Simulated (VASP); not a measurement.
# AlGaAs2 (R3m) in VASP: settings compared

Aim: see how the results for AlGaAs2 move with the level of theory and the settings. Levels: PBEsol, r2SCAN. Tasks: single point, relaxation of cell and atoms.

All numbers are computed with VASP 6.6.1; they aren't measurements. Logs are shortened: lines on timing, memory, paths and dates and some standing lists are left out, and cuts for length are marked.

### 1 The cell of the first run

It takes space group R3m (No. 160, trigonal). Conventional cell: a = 4.010 Å, b = 4.010 Å, c = 19.612 Å, α = 90.00°, β = 90.00°, γ = 120.00°. Within 3.2 Å of Al (site symmetry 3m) lie 4 As at 2.45 to 2.46 Å. Within 3.2 Å of Ga (site symmetry 3m) lie 4 As at 2.45 to 2.46 Å. As (site symmetry 3m) has 3 Ga at 2.46 Å and 1 Al at 2.46 Å within 3.2 Å. Within 3.2 Å of As (site symmetry 3m) lie 3 Al at 2.45 Å and 1 Ga at 2.45 Å.

### 2 Single point, PBEsol

The input, INCAR:

```
  PREC = Accurate
  ENCUT = 520
  EDIFF = 1E-6
  ISMEAR = -1
  SIGMA = 0.02
  LREAL = F
  LASPH = T
  NELM = 100
  ALGO = Normal
  ISIF = 2
  LWAVE = F
  LCHARG = T
  GGA = PS
  LELF = T
  LVHAR = T
  NBANDS = 21
```

The input, KPOINTS:

```
regular mesh
0
Gamma
  6 6 6
```

The input, POSCAR:

```
AlGaAs2
1.0
    2.0050495164      1.1576158780      6.5374910257
   -2.0050495164      1.1576158780      6.5374910257
    0.0000000000     -2.3152317561      6.5374910257
Al Ga As
1 1 2
Direct
    0.9997135284      0.9997135284      0.9997135284
    0.5001066530      0.5001066530      0.5001066530
    0.1250152914      0.1250152914      0.1250152914
    0.6251655273      0.6251655273      0.6251655273
```

Potentials or basis: VASP PAW PBE potentials, release 64 (Al, Ga_d, As).

The run is started by

```console
> cat potpaw_PBE.64/Al/POTCAR potpaw_PBE.64/Ga_d/POTCAR potpaw_PBE.64/As/POTCAR > POTCAR
> mpirun -np 1 vasp_std > vasp.out
```

OUTCAR:

```text
PREC = Accurate
   ENCUT = 520
   EDIFF = 1E-6
   ISMEAR = -1
   LREAL = F
   LASPH = T
   NELM = 100
   ISIF = 2
   GGA = PS

 ion  position               nearest neighbor table
   1  1.000  1.000  1.000-   4 2.45   4 2.45   4 2.45   3 2.46
   2  0.500  0.500  0.500-   4 2.45   3 2.46   3 2.46   3 2.46
   3  0.125  0.125  0.125-   2 2.46   2 2.46   2 2.46   1 2.46
   4  0.625  0.625  0.625-   1 2.45   1 2.45   1 2.45   2 2.45

  LATTYP: Found a trigonal (rhomboedric) cell.
 ALAT       =     6.9353505315
 COS(alpha) =     0.8328357641

  Lattice vectors:

 A1 = (   2.0050495164,   1.1576158780,   6.5374910257)
 A2 = (  -2.0050495164,   1.1576158780,   6.5374910257)
 A3 = (   0.0000000000,  -2.3152317561,   6.5374910257)

Analysis of symmetry for initial positions (statically):
=====================================================================
 Subroutine PRICEL returns:
 Original cell was already a primitive cell.

 Routine SETGRP: Setting up the symmetry group for a
 trigonal (rhombohedral) supercell.

 Subroutine GETGRP returns: Found  6 space group operations
 (whereof  6 operations were pure point group operations)
 out of a pool of 12 trial point group operations.

The static configuration has the point symmetry C_3v.

Analysis of symmetry for dynamics (positions and initial velocities):
=====================================================================
 Subroutine PRICEL returns:
 Original cell was already a primitive cell.

 Routine SETGRP: Setting up the symmetry group for a
 trigonal (rhombohedral) supercell.

 Subroutine GETGRP returns: Found  6 space group operations
 (whereof  6 operations were pure point group operations)
 out of a pool of 12 trial point group operations.

The dynamic configuration has the point symmetry C_3v.

 Subroutine INISYM returns: Found  6 space group operations
 (whereof  6 operations are pure point group operations),
 and found     1 'primitive' translations

----------------------------------------------------------------------------------------

                                     Primitive cell

  volume of cell :      91.0441

  direct lattice vectors                    reciprocal lattice vectors
     2.005049516  1.157615878  6.537491026     0.249370400  0.143974068  0.050987960
    -2.005049516  1.157615878  6.537491026    -0.249370400  0.143974068  0.050987960
     0.000000000 -2.315231756  6.537491026     0.000000000 -0.287948135  0.050987960

  length of vectors
     6.935350532  6.935350532  6.935350532     0.292427599  0.292427599  0.292427599

  position of ions in fractional coordinates (direct lattice)
     0.999713528  0.999713528  0.999713528
     0.500106653  0.500106653  0.500106653
     0.125015291  0.125015291  0.125015291
     0.625165527  0.625165527  0.625165527

  ion indices of the primitive-cell ions
   primitive index   ion index
                 1           1
                 2           2
                 3           3
                 4           4

----------------------------------------------------------------------------------------

 KPOINTS: regular mesh

Automatic generation of k-mesh.
 Grid dimensions read from file:
 generate k-points for:    6    6    6

 Generating k-lattice:

  Cartesian coordinates                     Fractional coordinates (reciprocal lattice)
     0.041561733  0.023995678  0.008497993     0.166666667  0.000000000 -0.000000000
    -0.041561733  0.023995678  0.008497993     0.000000000  0.166666667 -0.000000000
     0.000000000 -0.047991356  0.008497993    -0.000000000 -0.000000000  0.166666667

  Length of vectors
     0.048737933  0.048737933  0.048737933

  Shift w.r.t. Gamma in fractional coordinates (k-lattice)
     0.000000000  0.000000000  0.000000000

 Subroutine IBZKPT returns following result:
 ===========================================

 Found     32 irreducible k-points:

 Following reciprocal coordinates:
            Coordinates               Weight
  0.000000  0.000000  0.000000      1.000000
  0.166667  0.000000  0.000000      6.000000
  0.333333  0.000000  0.000000      6.000000
  0.500000  0.000000  0.000000      3.000000
  0.166667  0.166667  0.000000      6.000000
  0.333333  0.166667  0.000000     12.000000
[... 16 lines left out ...]
  0.500000  0.500000  0.166667      6.000000
 -0.333333  0.500000  0.166667     12.000000
 [... further k-points ...]
   k-points           NKPTS =     32   k-points in BZ     NKDIM =     32   number of bands    NBANDS=     21
   number of dos      NEDOS =    301   number of ions     NIONS =      4
   total plane-waves  NPLWV = 157464
   dimension x,y,z NGX =    54 NGY =   54 NGZ =   54
   dimension x,y,z NGXF=   108 NGYF=  108 NGZF=  108
   ions per type =               1   1   2
   NGX,Y,Z   is equivalent  to a cutoff of  12.94, 12.94, 12.94 a.u.
   NGXF,Y,Z  is equivalent  to a cutoff of  25.89, 25.89, 25.89 a.u.
 SYSTEM =  unknown system
   PREC   = accura    normal or accurate (medium, high low for compatibility)
   ISTART =      0    job   : 0-new  1-cont  2-samecut
   ICHARG =      2    charge: 1-file 2-atom 10-const
   ISPIN  =      1    spin polarized calculation?
   LNONCOLLINEAR =      F non collinear calculations
   LSORBIT =      F    spin-orbit coupling
   LASPH  =      T    aspherical Exc in radial PAW
   ENCUT  =  520.0 eV  38.22 Ry    6.18 a.u.  12.90 12.90 12.90*2*pi/ulx,y,z
   NELM   =    100;   NELMIN=  2; NELMDL= -5     # of ELM steps
   EDIFF  = 0.1E-05   stopping-criterion for ELM
   LREAL  =      F    real-space projection
   EDIFFG = 0.1E-04   stopping-criterion for IOM
   NSW    =      0    number of steps for IOM
   IBRION =     -1    ionic relax: 0-MD 1-quasi-New 2-CG
   NFREE  =      0    steps in history (QN), initial steepest desc. (CG)
   ISIF   =      2    stress and relaxation
   ISYM   =      2    0-nonsym 1-usesym 2-fastsym
   POTIM  = 0.5000    time-step for ionic-motion
   TEBEG  =    0.0;   TEEND  =   0.0 temperature during run
   PSTRESS=    0.0 pullay stress
   NELECT =      26.0000    total number of electrons
   NUPDOWN=      -1.0000    fix difference up-down
   EMIN   =  10.00;   EMAX   =-10.00  energy-range for DOS
   EFERMI =   0.00;   METHOD = LEGACY
   ISMEAR =    -1;   SIGMA  =   0.02  broadening in eV -4-tet -1-fermi 0-gaus
   EFERMI_NEDOS =   21; number of points for ismear=-14 and -15
   IALGO  =     38    algorithm
   IMIX   =      4    mixing-type and parameters
     AMIX     =   0.40;   BMIX     =  1.00
     AMIX_MAG =   1.60;   BMIX_MAG =  1.00
  volume/ion in A,a.u.               =      22.76       153.60
  Fermi-wavevector in a.u.,A,eV,Ry     =   1.078074  2.037265 15.813288  1.162244
  Thomas-Fermi vector in A             =   2.214003
   LORBIT       =      0    0 simple, 1 ext, 2 COOP (PROOUT), +10 PAW based schemes
   GGA     = PS    functional components
   LHFCALC =     F    Hartree Fock is set to
   AEXX    =    0.0000 exact exchange contribution
   IVDW    =     0    specifies the selected vdW correction
   LEPSILON=     F    determine dielectric tensor
   LRPA    =     F    only Hartree local field effects (RPA)
 non-spin polarized calculation
  energy-cutoff  :      520.00
  volume of cell :       91.04
 maximum number of plane-waves:      2474
 NGX is ok and might be reduce to    54
   NGX = 25   NGY = 25   NGZ = 25

 number of electron      26.0000001 magnetization

 Free energy of the ion-electron system (eV)
  ---------------------------------------------------
  ext. energy  EPLUGINS =         0.00000000
  ---------------------------------------------------
  free energy    TOTEN  =       -19.12611018 eV

  energy without entropy =      -19.12611018  energy(sigma->0) =      -19.12611018

 E-fermi :   4.1646     XC(G=0):  -9.4591

 val. band max:        3.7590267796   @ k =   0.0000   0.0000   0.0000
 cond. band min:       4.5826497949   @ k =   0.0000   0.0000   0.0000
 fundamental gap:      0.8236230154
 Fermi energy:         4.1645829961

 k-point     1 :       0.0000    0.0000    0.0000
  band No.  band energies     occupation
      1     -10.8531      2.00000
      2     -10.8009      2.00000
      3     -10.8009      2.00000
      4     -10.7358      2.00000
      5     -10.7358      2.00000
      6      -8.5421      2.00000
[... 13 lines left out ...]
     20       8.3348      0.00000
     21      11.3161      0.00000

 k-point     2 :       0.1667    0.0000    0.0000
  band No.  band energies     occupation
      1     -10.8547      2.00000
      2     -10.8077      2.00000
      3     -10.7943      2.00000
      4     -10.7393      2.00000
      5     -10.7350      2.00000
      6      -8.2693      2.00000
[... 13 lines left out ...]
     20       9.2416      0.00000
     21      11.3889      0.00000

 k-point     3 :       0.3333    0.0000    0.0000
  band No.  band energies     occupation
      1     -10.8696      2.00000
      2     -10.8083      2.00000
      3     -10.7828      2.00000
      4     -10.7456      2.00000
      5     -10.7315      2.00000
      6      -7.5329      2.00000
[... 13 lines left out ...]
     20      10.9688      0.00000
     21      11.1806      0.00000

 k-point     4 :       0.5000    0.0000    0.0000
  band No.  band energies     occupation
      1     -10.8800      2.00000
      2     -10.8052      2.00000
      3     -10.7783      2.00000
      4     -10.7484      2.00000
      5     -10.7284      2.00000
      6      -6.7547      2.00000
[... 13 lines left out ...]
     20      10.3804      0.00000
     21      10.9222      0.00000

 k-point     5 :       0.1667    0.1667    0.0000
  band No.  band energies     occupation
      1     -10.8548      2.00000
      2     -10.8077      2.00000
      3     -10.7943      2.00000
      4     -10.7393      2.00000
      5     -10.7350      2.00000
      6      -8.2475      2.00000
[... 13 lines left out ...]
     20       9.4406      0.00000
     21      10.7160      0.00000

 k-point     6 :       0.3333    0.1667    0.0000
  band No.  band energies     occupation
      1     -10.8631      2.00000
      2     -10.8103      2.00000
      3     -10.7860      2.00000
      4     -10.7429      2.00000
      5     -10.7339      2.00000
      6      -7.7248      2.00000
[... 13 lines left out ...]
     20       9.4265      0.00000
     21      11.5990      0.00000

 k-point     7 :       0.5000    0.1667   -0.0000
  band No.  band energies     occupation
      1     -10.8751      2.00000
      2     -10.8069      2.00000
      3     -10.7807      2.00000
      4     -10.7454      2.00000
      5     -10.7322      2.00000
      6      -6.9031      2.00000
[... 13 lines left out ...]
     20      11.0570      0.00000
     21      11.5073      0.00000
[... 291 lines left out ...]
      1     -10.8640      2.00000
      2     -10.8094      2.00000
      3     -10.7861      2.00000
      4     -10.7430      2.00000
      5     -10.7339      2.00000
      6      -7.5436      2.00000
[... 13 lines left out ...]
     20       9.8489      0.00000
     21      11.5487      0.00000

 k-point    21 :      -0.3333    0.3333    0.1667
  band No.  band energies     occupation
      1     -10.8753      2.00000
      2     -10.8067      2.00000
      3     -10.7807      2.00000
      4     -10.7454      2.00000
      5     -10.7322      2.00000
      6      -6.7643      2.00000
[... 13 lines left out ...]
     20      10.8232      0.00000
     21      11.9984      0.00000

 k-point    22 :      -0.1667    0.3333    0.1667
  band No.  band energies     occupation
      1     -10.8748      2.00000
      2     -10.8074      2.00000
      3     -10.7807      2.00000
      4     -10.7453      2.00000
      5     -10.7322      2.00000
      6      -7.0241      2.00000
[... 13 lines left out ...]
     20      10.9557      0.00000
     21      11.2977      0.00000

 k-point    23 :       0.5000    0.5000    0.1667
  band No.  band energies     occupation
      1     -10.8702      2.00000
      2     -10.8078      2.00000
      3     -10.7827      2.00000
      4     -10.7455      2.00000
      5     -10.7314      2.00000
      6      -7.3096      2.00000
[... 13 lines left out ...]
     20      11.7117      0.00000
     21      12.0187      0.00000

 k-point    24 :      -0.3333    0.5000    0.1667
  band No.  band energies     occupation
      1     -10.8753      2.00000
      2     -10.8068      2.00000
      3     -10.7807      2.00000
      4     -10.7453      2.00000
      5     -10.7322      2.00000
      6      -6.8385      2.00000
[... 13 lines left out ...]
     20      11.4650      0.00000
     21      12.0369      0.00000

 [... further k-points ...]

------------------------ aborting loop because EDIFF is reached ----------------------------------------

  FORCE on cell =-STRESS in cart. coord.  units (eV):
  Direction    XX          YY          ZZ          XY          YZ          ZX
  --------------------------------------------------------------------------------------
  -------------------------------------------------------------------------------------
  Total        0.1154268      0.1154268      0.1162457     -0.0000000     -0.0000000      0.0000000
  in kB        2.0312598      2.0312598      2.0456693     -0.0000000     -0.0000000      0.0000000
  external PRESSURE =       2.0360630 kB  Pullay stress =       0.0000000 kB

 VOLUME and BASIS-vectors are now :
 -----------------------------------------------------------------------------
  energy-cutoff  :      520.00
  volume of cell :       91.04
      direct lattice vectors                 reciprocal lattice vectors
     2.005049516  1.157615878  6.537491026     0.249370400  0.143974068  0.050987960
    -2.005049516  1.157615878  6.537491026    -0.249370400  0.143974068  0.050987960
     0.000000000 -2.315231756  6.537491026     0.000000000 -0.287948135  0.050987960

 POSITION                                       TOTAL-FORCE (eV/Angst)
 -----------------------------------------------------------------------------------
      0.00000     -0.00000     19.60685         0.000000     -0.000000      0.001224
      0.00000     -0.00000      9.80833         0.000000      0.000000     -0.000999
      0.00000     -0.00000      2.45186         0.000000     -0.000000      0.006579
      0.00000     -0.00000     12.26104         0.000000      0.000000     -0.006804
 -----------------------------------------------------------------------------------
    total drift:                               -0.000000      0.000000      0.000227

  FREE ENERGIE OF THE ION-ELECTRON SYSTEM (eV)
  ---------------------------------------------------
  free  energy   TOTEN  =       -19.1261101802 eV

  energy  without entropy=      -19.1261101802  energy(sigma->0) =      -19.12611018
```

Wall time 1.7 min (1 thread of AMD EPYC 9R45 (Zen 5), shared host); peak memory 0.39 GiB.

What came out:

```yaml
Free_energy: -19.1261 eV
Pressure: 0.2 GPa
Largest_force: 0.007 eV/Å
Band_gap_on_the_k_mesh: 0.82 eV
```

Forces on the atoms (eV/Å):
```
Al   0.000  0.000  0.001
Ga   0.000  0.000 -0.001
As   0.000  0.000  0.007
As   0.000  0.000 -0.007
```

Levels at points of the mesh, in eV from the valence-band top:
```
           k point  band 9  band 10  band 11  band 12  band 13  band 14  band 15  band 16  band 17  band 18
(0.00, 0.00, 0.00)   -1.01    -1.01    -0.01     0.00     0.00     0.82     1.85     3.96     3.96     3.97
(0.50, 0.00, 0.00)   -5.25    -3.10    -2.90    -1.89    -1.78     2.20     2.37     4.84     4.94     6.00
(0.50, 0.50, 0.00)   -5.73    -2.44    -2.42    -0.99    -0.98     1.22     1.37     2.12     4.58     4.61
(0.50, 0.50, 0.50)   -3.45    -0.73    -0.73    -0.45    -0.45     1.56     2.30     4.61     4.61     4.77
```

Caveat: the PAW data sets were made with another functional, which shifts forces and pressure a little. A k mesh can miss the band edges.

[end of part 1 of 3]
